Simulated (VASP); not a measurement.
# CoSi2 (fluorite type) (Fm-3m) in VASP: notebook, part 2 of 2

VASP 6.6.1. Earlier steps stand in the parts before.

## (3) Single point, PBEsol (10.99 Å³/atom)

This run uses another cell than the first one, of 10.99 Å³/atom.

INCAR

```
SYSTEM = CoSi2
  PREC = Accurate
  ENCUT = 600
  EDIFF = 1E-6
  ISMEAR = -1
  SIGMA = 0.1
  LREAL = .False.
  LASPH = .True.
  NELM = 120
  ALGO = Normal
  ISIF = 2
  LWAVE = .False.
  LCHARG = .True.
  GGA = PS
  LELF = .True.
  LVHAR = .True.
  NBANDS = 16
  GGA_COMPAT = .False.
```

KPOINTS

```
regular mesh
0
Gamma
  11 11 11
  0 0 0
```

POSCAR

```
CoSi2
1.0
    0.0000000000      2.5454187223      2.5454187223
    2.5454187223      0.0000000000      2.5454187223
    2.5454187223      2.5454187223      0.0000000000
Co Si
1 2
Direct
    0.0000000000      0.0000000000      0.0000000000
    0.2500000000      0.2500000000      0.2500000000
    0.7500000000      0.7500000000      0.7500000000
```

Potentials or basis: VASP PAW PBE potentials, release 64 (Co, Si).

Launch:

```sh
cat potpaw_PBE.64/Co/POTCAR potpaw_PBE.64/Si/POTCAR > POTCAR
mpirun -np 1 vasp_std > vasp.out
```

OUTCAR:

```text
SYSTEM = CoSi2
   PREC = Accurate
   ENCUT = 600
   EDIFF = 1E-6
   ISMEAR = -1
   LREAL = .False.
   LASPH = .True.
   NELM = 120
   ISIF = 2
   GGA = PS

 ion  position               nearest neighbor table
   1  0.000  0.000  0.000-   3 2.20   3 2.20   3 2.20   2 2.20   3 2.20   2 2.20   2 2.20   2 2.20

   2  0.250  0.250  0.250-   1 2.20   1 2.20   1 2.20   1 2.20   3 2.55   3 2.55   3 2.55   3 2.55
                             3 2.55   3 2.55
   3  0.750  0.750  0.750-   1 2.20   1 2.20   1 2.20   1 2.20   2 2.55   2 2.55   2 2.55   2 2.55
                             2 2.55   2 2.55
[... 646 lines left out ...]
     15      20.2759      0.00000
     16      22.7930      0.00000

 [... further k-points ...]
[... 5 lines left out ...]
  --------------------------------------------------------------------------------------
  -------------------------------------------------------------------------------------
  Total        6.8367366      6.8367366      6.8367366      0.0000000     -0.0000000      0.0000000
  in kB      332.0868905    332.0868905    332.0868905      0.0000000     -0.0000000      0.0000000
  external PRESSURE =     332.0868905 kB  Pullay stress =       0.0000000 kB

 VOLUME and BASIS-vectors are now :
 -----------------------------------------------------------------------------
  energy-cutoff  :      600.00
  volume of cell :       32.98
      direct lattice vectors                 reciprocal lattice vectors
     0.000000000  2.545418722  2.545418722    -0.196431336  0.196431336  0.196431336
     2.545418722  0.000000000  2.545418722     0.196431336 -0.196431336  0.196431336
     2.545418722  2.545418722  0.000000000     0.196431336  0.196431336 -0.196431336

 POSITION                                       TOTAL-FORCE (eV/Angst)
 -----------------------------------------------------------------------------------
      0.00000      0.00000      0.00000         0.000000      0.000000     -0.000000
      1.27271      1.27271      1.27271        -0.000000     -0.000000     -0.000000
      3.81813      3.81813      3.81813         0.000000      0.000000      0.000000
 -----------------------------------------------------------------------------------
    total drift:                                0.000000     -0.000000     -0.000000

  FREE ENERGIE OF THE ION-ELECTRON SYSTEM (eV)
  ---------------------------------------------------
  free  energy   TOTEN  =       -20.5815839049 eV

  energy  without entropy=      -20.5540820913  energy(sigma->0) =      -20.56783300
```

OSZICAR:

```text
N       E                     dE             d eps       ncg     rms          rms(c)
DAV:   1     0.699458647730E+02    0.69946E+02   -0.77026E+03  1792   0.119E+03
DAV:   2    -0.183796920304E+02   -0.88326E+02   -0.79243E+02  1976   0.230E+02
DAV:   3    -0.221163433622E+02   -0.37367E+01   -0.36721E+01  2336   0.512E+01
DAV:   4    -0.221805586478E+02   -0.64215E-01   -0.64182E-01  2104   0.627E+00
DAV:   5    -0.221823433217E+02   -0.17847E-02   -0.17845E-02  2360   0.109E+00    0.175E+01
DAV:   6    -0.243549061480E+02   -0.21726E+01   -0.21169E+01  1968   0.999E+01    0.143E+01
DAV:   7    -0.206793736154E+02    0.36755E+01   -0.97541E+00  2264   0.786E+01    0.473E+00
DAV:   8    -0.206056202728E+02    0.73753E-01   -0.50114E-01  2008   0.459E+00    0.163E+00
DAV:   9    -0.205817061812E+02    0.23914E-01   -0.64327E-02  2280   0.506E+00    0.476E-01
DAV:  10    -0.205820144090E+02   -0.30823E-03   -0.74197E-03  2520   0.144E+00    0.233E-01
DAV:  11    -0.205815783886E+02    0.43602E-03   -0.13935E-03  2256   0.792E-01    0.369E-02
DAV:  12    -0.205815855837E+02   -0.71951E-05   -0.69851E-05  2064   0.688E-02    0.136E-02
DAV:  13    -0.205815836243E+02    0.19594E-05   -0.52886E-06  2328   0.430E-02    0.469E-03
DAV:  14    -0.205815839049E+02   -0.28059E-06   -0.30920E-07  1080   0.474E-03
   1 F= -.20581584E+02 E0= -.20567833E+02  d E =-.275018E-01
```

Wall time 73 s (1 thread of Intel Xeon 8259CL, shared host); peak memory 0.19 GiB.

Results:

```
Free energy            : -20.5816 eV
Pressure               : 33.2 GPa
Band gap on the k mesh : zero (an odd number of electrons rules out a gap without spin polarisation)
```

Levels at points of the mesh, in eV from the Fermi level:
```tsv
k point	band 6	band 7	band 8	band 9	band 10	band 11	band 12	band 13
(0.00, 0.00, 0.00)	-2.48	2.41	3.43	3.43	3.43	4.08	4.08	4.08
```

Caveat: the cell stands under pressure; the PAW data sets were made with another functional, which shifts forces and pressure a little; the run has no spin polarisation.

## (4) Single point, PBEsol (11.74 Å³/atom)

This run uses another cell than the first one, of 11.74 Å³/atom.

INCAR

```
SYSTEM = CoSi2
ALGO = Normal
EDIFF = 1E-6
ENCUT = 600
GGA = PS
GGA_COMPAT = .FALSE.
ISIF = 2
ISMEAR = -1
LASPH = .TRUE.
LCHARG = .FALSE.
LREAL = .FALSE.
LWAVE = .FALSE.
NBANDS = 16
NELM = 120
PREC = Accurate
SIGMA = 0.1
```

KPOINTS

```
k-points
0
G
  11 11 11
  0 0 0
```

POSCAR

```
CoSi2
1.0
    0.0000000000      2.6020020115      2.6020020115
    2.6020020115      0.0000000000      2.6020020115
    2.6020020115      2.6020020115      0.0000000000
Co Si
1 2
Direct
    0.0000000000      0.0000000000      0.0000000000
    0.2500000000      0.2500000000      0.2500000000
    0.7500000000      0.7500000000      0.7500000000
```

Launch:

```sh
cat potpaw_PBE.64/Co/POTCAR potpaw_PBE.64/Si/POTCAR > POTCAR
mpirun -np 1 vasp_std > vasp.out
```

It took 70 s on 1 thread of Intel Xeon 8259CL, shared host; peak memory 0.19 GiB.

It converged, with:

```
Free energy            : -20.9057 eV
Pressure               : 13.9 GPa
Band gap on the k mesh : zero (an odd number of electrons rules out a gap without spin polarisation)
```

Levels at points of the mesh, in eV from the Fermi level:
```
           k point  band 5  band 6  band 7  band 8  band 9  band 10  band 11  band 12  band 13  band 14
(0.00, 0.00, 0.00)   -2.22   -2.22    1.67    3.43    3.43     3.43     3.78     3.78     3.78     6.05
```

Caveat: the cell stands under pressure; the PAW data sets were made with another functional, which shifts forces and pressure a little; the run has no spin polarisation. Spin polarisation is off, so any magnetic state and its effect on volume and gap are missing.

## (5) Single point, PBEsol (11.74 Å³/atom)

This run uses another cell than the first one, of 11.74 Å³/atom.

INCAR

```
PREC = Accurate ; ENCUT = 600
EDIFF = 1E-6 ; ISMEAR = -1
SIGMA = 0.1 ; LREAL = False
LASPH = True ; NELM = 120
ALGO = Normal ; ISIF = 2
LWAVE = False ; LCHARG = False
GGA = PS ; NBANDS = 16
GGA_COMPAT = False
```

KPOINTS

```
regular mesh
0
Gamma
  11 11 11
```

POSCAR is that of step 4.

Launch:

```sh
cat potpaw_PBE.64/Co/POTCAR potpaw_PBE.64/Si/POTCAR > POTCAR
mpirun -np 1 vasp_std > vasp.out
```

Run time: 79 s. Hardware: 1 thread of Intel Xeon 8259CL, shared host; peak memory 0.19 GiB.

The run converged. Its results:

```
Free energy            : -20.9057 eV
Pressure               : 13.9 GPa
Band gap on the k mesh : zero (an odd number of electrons rules out a gap without spin polarisation)
```

Levels at points of the mesh, in eV from the Fermi level:
```csv
k point,band 6,band 7,band 8,band 9,band 10,band 11,band 12,band 13
"(0.00, 0.00, 0.00)",-2.22,1.67,3.43,3.43,3.43,3.78,3.78,3.78
```

Caveat: the cell stands under pressure; the PAW data sets were made with another functional, which shifts forces and pressure a little; the run has no spin polarisation. Spin polarisation is off, so any magnetic state and its effect on volume and gap are missing.

## (6) Single point, PBEsol

This run uses another cell than the first one, of 12.49 Å³/atom.

INCAR

```
SYSTEM = CoSi2
ALGO = Normal
EDIFF = 1E-6
ENCUT = 600
GGA = PS
GGA_COMPAT = .FALSE.
ISIF = 2
ISMEAR = -1
LASPH = .TRUE.
LCHARG = .FALSE.
LREAL = .FALSE.
LWAVE = .FALSE.
NBANDS = 16
NELM = 120
PREC = Accurate
SIGMA = 0.1
```

KPOINTS

```
k-points
0
G
  11 11 11
  0 0 0
```

POSCAR

```
CoSi2
1.0
    0.0000000000      2.6562259186      2.6562259186
    2.6562259186      0.0000000000      2.6562259186
    2.6562259186      2.6562259186      0.0000000000
Co Si
1 2
Direct
    0.0000000000      0.0000000000      0.0000000000
    0.2500000000      0.2500000000      0.2500000000
    0.7500000000      0.7500000000      0.7500000000
```

Potentials or basis: VASP PAW PBE potentials, release 64 (Co, Si).

Launch:

```sh
cat potpaw_PBE.64/Co/POTCAR potpaw_PBE.64/Si/POTCAR > POTCAR
mpirun -np 1 vasp_std > vasp.out
```

Run time: 60 s. Hardware: 1 thread of Intel Xeon 8259CL, shared host; peak memory 0.19 GiB.

Results (log left out):

* Free energy: -20.9997 eV
* Pressure: 0.1 GPa
* Band gap on the k mesh: zero (an odd number of electrons rules out a gap without spin polarisation)

Levels at points of the mesh, in eV from the Fermi level:
```tsv
k point	band 6	band 7	band 8	band 9	band 10	band 11	band 12	band 13
(0.00, 0.00, 0.00)	-2.00	1.03	3.43	3.43	3.43	3.52	3.52	3.52
```

Caveat: the PAW data sets were made with another functional, which shifts forces and pressure a little; the run has no spin polarisation. Spin polarisation is off, so any magnetic state and its effect on volume and gap are missing.

## (7) Summary

```tsv
cell	gap on the mesh (eV)	pressure (GPa)
a = 3.487 Å, angles 60.0°, 3 atoms	none	71.1
a = 3.600 Å, angles 60.0°, 3 atoms	none	33.2
a = 3.680 Å, angles 60.0°, 3 atoms	none	13.9
a = 3.756 Å, angles 60.0°, 3 atoms	none	0.1
```

Alike in all rows: task single point; level PBEsol; potentials or basis VASP PAW PBE potentials, release 64 (Co, Si); no spin polarisation; k mesh 11 × 11 × 11; cutoff (eV) 600; smearing fermi-dirac 0.1 eV.

Caveats: the PAW data sets were made with another functional, which shifts forces and pressure a little; the run has no spin polarisation; the cell stands under pressure (at least some runs).

Absolute energies hang on the potentials; compare differences alone.
